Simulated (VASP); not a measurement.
# CoO (F-43m) in VASP: settings compared, part 2 of 2

VASP 6.6.1. The steps go on from the part before.

## Step 3: Relaxation of cell and atoms, LDA, collinear spin, ferromagnetic start

The input, INCAR:

```
SYSTEM = CoO
PREC     = Accurate       ! precision mode
ENCUT    = 600            ! plane-wave cutoff, eV
EDIFF    = 1E-6           ! SCF threshold, eV
ISMEAR   = -1             ! smearing method
SIGMA    = 0.05           ! smearing width, eV
LREAL    = .False.        ! projectors in reciprocal space
LASPH    = .True.         ! aspherical terms in the spheres
NELM     = 150            ! most SCF steps
ALGO     = Normal         ! electronic algorithm
ISIF     = 3              ! what is computed and relaxed
LWAVE    = .False.        ! write WAVECAR
LCHARG   = .False.        ! write CHGCAR
ISPIN    = 2              ! spin polarisation
MAGMOM   = 2 0            ! initial moments
LORBIT   = 11             ! projections on sites
LMAXMIX  = 4              ! l up to which the mixer works
IBRION   = 2              ! ionic algorithm
NSW      = 60             ! ionic steps
EDIFFG   = -0.01          ! ionic threshold
```

The input, KPOINTS:

```
regular mesh
0
Gamma
  10 10 10
  0 0 0
```

The input, POSCAR:

```
CoO
1.0
    0.0000000000      2.3436418400      2.3436418400
    2.3436418400      0.0000000000      2.3436418400
    2.3436418400      2.3436418400      0.0000000000
Co O
1 1
Direct
    0.0000000000      0.0000000000      0.0000000000
    0.2500000000      0.2500000000      0.2500000000
```

Potentials or basis: VASP PAW LDA potentials, release 64 (Co, O).

Command:

```
$ cat potpaw_LDA.64/Co/POTCAR potpaw_LDA.64/O/POTCAR > POTCAR
$ mpirun -np 1 vasp_std > vasp.out
```

OUTCAR:

```text
SYSTEM = CoO
   PREC = Accurate
   ENCUT = 600
   EDIFF = 1E-6
   ISMEAR = -1
   LREAL = .False.
   LASPH = .True.
   NELM = 150
   ISIF = 3
   ISPIN = 2
   LORBIT = 11
   IBRION = 2
   NSW = 60
   EDIFFG = -0.01

 ion  position               nearest neighbor table
   1  0.000  0.000  0.000-   2 2.03   2 2.03   2 2.03   2 2.03
   2  0.250  0.250  0.250-   1 2.03   1 2.03   1 2.03   1 2.03

  LATTYP: Found a face centered cubic cell.
 ALAT       =     4.6872836800

  Lattice vectors:

 A1 = (   0.0000000000,   2.3436418400,   2.3436418400)
 A2 = (   2.3436418400,   0.0000000000,   2.3436418400)
 A3 = (   2.3436418400,   2.3436418400,   0.0000000000)

Analysis of symmetry for initial positions (statically):
=====================================================================
 Subroutine PRICEL returns:
 Original cell was already a primitive cell.

 Routine SETGRP: Setting up the symmetry group for a
 face centered cubic supercell.

 Subroutine GETGRP returns: Found 24 space group operations
 (whereof 24 operations were pure point group operations)
 out of a pool of 48 trial point group operations.

The static configuration has the point symmetry T_d .

Analysis of symmetry for dynamics (positions and initial velocities):
=====================================================================
 Subroutine PRICEL returns:
 Original cell was already a primitive cell.

 Routine SETGRP: Setting up the symmetry group for a
 face centered cubic supercell.

[... 353 lines left out ...]

  energy without entropy =      -15.20856700  energy(sigma->0) =      -15.21597467

 E-fermi :   7.6426     XC(G=0): -12.5719

 val. band max:        7.6358408843   @ k =   0.5000   0.0000   0.0000
 cond. band min:       7.6524993794   @ k =   0.3000   0.2000   0.0000
 fundamental gap:      0.0166584951
 Fermi energy:         7.6425637832

 spin component 1

 k-point     1 :       0.0000    0.0000    0.0000
  band No.  band energies     occupation
      1     -13.4909      1.00000
      2       0.5227      1.00000
      3       0.5227      1.00000
      4       0.5227      1.00000
      5       5.5940      1.00000
      6       5.5940      1.00000
      7       8.1052      0.00010
      8       8.6813      0.00000
      9       8.6813      0.00000
     10       8.6813      0.00000
     11      22.8592      0.00000
     12      22.8592      0.00000
[... 333 lines left out ...]
      1     -12.5831      1.00000
      2      -0.6495      1.00000
      3       1.1299      1.00000
      4       1.1886      1.00000
      5       4.7455      1.00000
      6       5.9275      1.00000
      7       6.5029      1.00000
      8       6.9910      1.00000
      9       7.3417      0.99757
     10      12.7279      0.00000
     11      19.0458      0.00000
     12      19.9593      0.00000

 [... further k-points ...]

 spin component 2

 k-point     1 :       0.0000    0.0000    0.0000
  band No.  band energies     occupation
      1     -13.2175      1.00000
      2       1.1179      1.00000
      3       1.1179      1.00000
      4       1.1179      1.00000
      5       6.6252      1.00000
      6       6.6252      1.00000
      7       8.3356      0.00000
      8       9.8680      0.00000
      9       9.8680      0.00000
     10       9.8680      0.00000
     11      23.1113      0.00000
     12      23.1113      0.00000
[... 374 lines left out ...]
  FREE ENERGIE OF THE ION-ELECTRON SYSTEM (eV)
  ---------------------------------------------------
  free  energy   TOTEN  =       -15.2233823331 eV

  energy  without entropy=      -15.2085670044  energy(sigma->0) =      -15.21597467

 reached required accuracy - stopping structural energy minimisation

 total charge

# of ion       s       p       d       tot
------------------------------------------
    1        0.402   0.587   7.399   8.387
    2        1.542   3.455   0.000   4.997
--------------------------------------------------
tot          1.944   4.042   7.399  13.384

 magnetization (x)

# of ion       s       p       d       tot
------------------------------------------
    1        0.006   0.041   1.336   1.383
    2        0.014   0.138   0.000   0.152
--------------------------------------------------
tot          0.019   0.179   1.336   1.535
```

CONTCAR:

```text
CoO
   1.00000000000000
     0.0000000000000000    2.1422900935045166    2.1422900935045166
     2.1422900935045166   -0.0000000000000000    2.1422900935045166
     2.1422900935045166    2.1422900935045166    0.0000000000000000
  Co              O
     1     1
Direct
     0.0000000000000000    0.0000000000000000    0.0000000000000000
     0.2500000000000000    0.2500000000000000    0.2500000000000000

  0.00000000E+00  0.00000000E+00  0.00000000E+00
  0.00000000E+00  0.00000000E+00  0.00000000E+00
```

It took 2.1 min on 1 thread of AMD EPYC 7R13 (Zen 3), shared host; peak memory 0.15 GiB.

What came out:

```yaml
Free_energy: -15.2234 eV
Relaxed_volume: 9.83 Å³/atom
Relaxed_cell: a = 3.030 Å, b = 3.030 Å, c = 3.030 Å, α = 60.00°, β = 60.00°, γ = 60.00°
Space_group_after_relaxing_to_0.1_Å: F-43m (No. 216)
Energy_gained_by_relaxing: 318.3 meV/atom
Ionic_steps: 6
Pressure_after_relaxing: -0.1 GPa
Net_moment: 1.57 μB per cell
Site_moments: Co +1.38; O +0.15 μB
Valence_electrons_inside_the_program's_atomic_spheres: Co 8.39; O 5.00
```

Step by step:
```tsv
step	energy change (eV)	largest force (eV/Å)	pressure (GPa)	volume (Å³)
1	0.0000	0.0000	-25.19	25.75
2	-0.6161	0.0000	9.10	18.92
3	-0.6366	0.0000	-0.61	19.72
4	-0.6366	0.0000	0.60	19.61
5	-0.6366	0.0000	-0.53	19.71
6	-0.6367	0.0000	-0.07	19.66
```

Final structure:
```cif
data_structure
_symmetry_space_group_name_H-M 'P 1'
_symmetry_Int_Tables_number 1
_cell_length_a 3.0297
_cell_length_b 3.0297
_cell_length_c 3.0297
_cell_angle_alpha 60.000
_cell_angle_beta 60.000
_cell_angle_gamma 60.000
_cell_volume 19.66
loop_
_atom_site_label
_atom_site_type_symbol
_atom_site_fract_x
_atom_site_fract_y
_atom_site_fract_z
_atom_site_occupancy
Co1 Co 0.00000 0.00000 0.00000 1
O1 O 0.25000 0.25000 0.25000 1
```

Caveat: the volume moved by over 15 % at a fixed basis, so the end points are rough; a cell with one magnetic atom can't hold antiferromagnetic order, which such compounds often take; semilocal functionals often make such compounds metallic where correlation or magnetic order opens a gap, which also shifts bond lengths.

## Step 4: Single point, PBE, collinear spin, ferromagnetic start

The input, INCAR:

```
PREC = Accurate
ENCUT = 600
EDIFF = 1E-6
ISMEAR = 0
SIGMA = 0.026000000000000002
LREAL = False
LASPH = True
NELM = 200
ALGO = Normal
ISIF = 2
LWAVE = False
LCHARG = True
ISPIN = 2
MAGMOM = 2 0
LORBIT = 11
LMAXMIX = 4
GGA = PE
LELF = True
LVHAR = True
NBANDS = 22
GGA_COMPAT = False
```

The input, KPOINTS:

```
Automatic mesh
0
Gamma
  10 10 10
```

POSCAR is that of step 3.

Potentials or basis: VASP PAW PBE potentials, release 64 (Co_sv, O).

Command:

```
$ cat potpaw_PBE.64/Co_sv/POTCAR potpaw_PBE.64/O/POTCAR > POTCAR
$ mpirun -np 1 vasp_std > vasp.out
```

Run time: 59 s. Hardware: 1 thread of AMD EPYC 9R45 (Zen 5), shared host; peak memory 0.17 GiB.

Results (log left out):

```
Free energy                                           : -13.3279 eV
Pressure                                              : -13.9 GPa
Band gap on the k mesh                                : zero (filled and empty bands overlap)
Net moment                                            : 2.99 μB per cell
Site moments                                          : Co +2.49; O +0.32 μB
Valence electrons inside the program's atomic spheres : Co 14.87; O 4.94
```

Levels at points of the mesh, in eV from the Fermi level:
Spin up:
```csv
k point,band 10,band 11,band 12,band 13,band 14,band 15,band 16,band 17
"(0.00, 0.00, 0.00)",-2.10,-0.01,0.04,0.04,0.04,13.31,13.31,13.31
"(0.50, 0.00, 0.00)",-2.10,-2.10,-0.66,-0.66,5.20,6.55,12.82,12.82
"(0.50, 0.50, 0.00)",-1.85,-1.81,-1.81,-1.51,4.89,8.86,10.62,13.22
```
Spin down:
```
           k point  band 8  band 9  band 10  band 11  band 12  band 13
(0.00, 0.00, 0.00)   -4.11   -0.35    -0.35     0.56     2.53     2.53
(0.50, 0.00, 0.00)   -3.95   -0.14    -0.14     0.50     1.77     1.77
(0.50, 0.50, 0.00)   -3.76   -0.30    -0.05     0.09     1.13     1.13
```

Caveat: the cell stands under tension; a cell with one magnetic atom can't hold antiferromagnetic order, which such compounds often take; semilocal functionals often make such compounds metallic where correlation or magnetic order opens a gap, which also shifts bond lengths.

## Step 5: Single point, PBE

The input, INCAR:

```
ALGO = Normal
EDIFF = 1E-6
ENCUT = 700
GGA = PE
GGA_COMPAT = F
ISIF = 2
ISMEAR = -1
LASPH = T
LCHARG = F
LREAL = F
LWAVE = F
NBANDS = 18
NELM = 120
PREC = Accurate
SIGMA = 0.05
```

The input, KPOINTS:

```
k-points
0
Gamma
  10 10 10
```

POSCAR is that of step 4.

Command:

```
$ cat potpaw_PBE.64/Co_sv/POTCAR potpaw_PBE.64/O/POTCAR > POTCAR
$ mpirun -np 1 vasp_std > vasp.out
```

Wall time 18 s (1 thread of Intel Xeon 6975P-C (Granite Rapids), shared host); peak memory 0.18 GiB.

It converged, with:

- Free energy: -12.7153 eV
- Pressure: -25.1 GPa
- Band gap on the k mesh: zero (an odd number of electrons rules out a gap without spin polarisation)

Levels at points of the mesh, in eV from the Fermi level:
```tsv
k point	band 7	band 8	band 9	band 10	band 11	band 12	band 13	band 14	band 15	band 16
(0.00, 0.00, 0.00)	-5.14	-5.14	-1.05	-1.05	0.06	1.04	1.04	1.04	13.47	13.47
(0.50, 0.00, 0.00)	-4.92	-4.92	-0.94	-0.92	-0.92	0.35	0.35	5.30	6.57	13.05
(0.50, 0.50, 0.00)	-4.70	-4.70	-1.56	-0.76	-0.65	-0.35	-0.35	5.25	8.98	10.71
```

Caveat: the cell stands under tension; an odd number of electrons without spin polarisation forces a metal; a magnetic or distorted state may lie lower; the run has no spin polarisation; semilocal functionals often make such compounds metallic where correlation or magnetic order opens a gap, which also shifts bond lengths.

## Step 6: Overview

| task | level | potentials or basis | spin | cell | cutoff (eV) | smearing | gap on the mesh (eV) | pressure (GPa) | moment (μB) |
| --- | --- | --- | --- | --- | --- | --- | --- | --- | --- |
| single point | PBEsol | VASP PAW PBE potentials, release 64 (Co, O) | collinear, ferromagnetic start | as given | 520 | fermi-dirac 0.05 eV | none | -19.1 | 2.99 |
| relaxation of cell and atoms | LDA | VASP PAW LDA potentials, release 64 (Co, O) | collinear, ferromagnetic start | relaxed | 600 | fermi-dirac 0.05 eV | none | -0.1 | 1.57 |
| single point | PBE | VASP PAW PBE potentials, release 64 (Co_sv, O) | collinear, ferromagnetic start | as given | 600 | gaussian 0.026 eV | none | -13.9 | 2.99 |
| single point | PBE | VASP PAW PBE potentials, release 64 (Co_sv, O) | off | as given | 700 | fermi-dirac 0.05 eV | none | -25.1 | - |

Alike in all rows: k mesh 10 × 10 × 10.

Caveats: semilocal functionals often make such compounds metallic where correlation or magnetic order opens a gap, which also shifts bond lengths; the cell stands under tension (at least some runs); a cell with one magnetic atom can't hold antiferromagnetic order, which such compounds often take (at least some runs); the PAW data sets were made with another functional, which shifts forces and pressure a little (at least some runs); the volume moved by over 15 % at a fixed basis, so the end points are rough (at least some runs); an odd number of electrons without spin polarisation forces a metal (at least some runs); a magnetic or distorted state may lie lower (at least some runs).

Total energies depend on the potentials used, so only differences within one code and one set of settings carry meaning.

The gap in the log of VASP goes by the Fermi energy; the results here count the filled bands.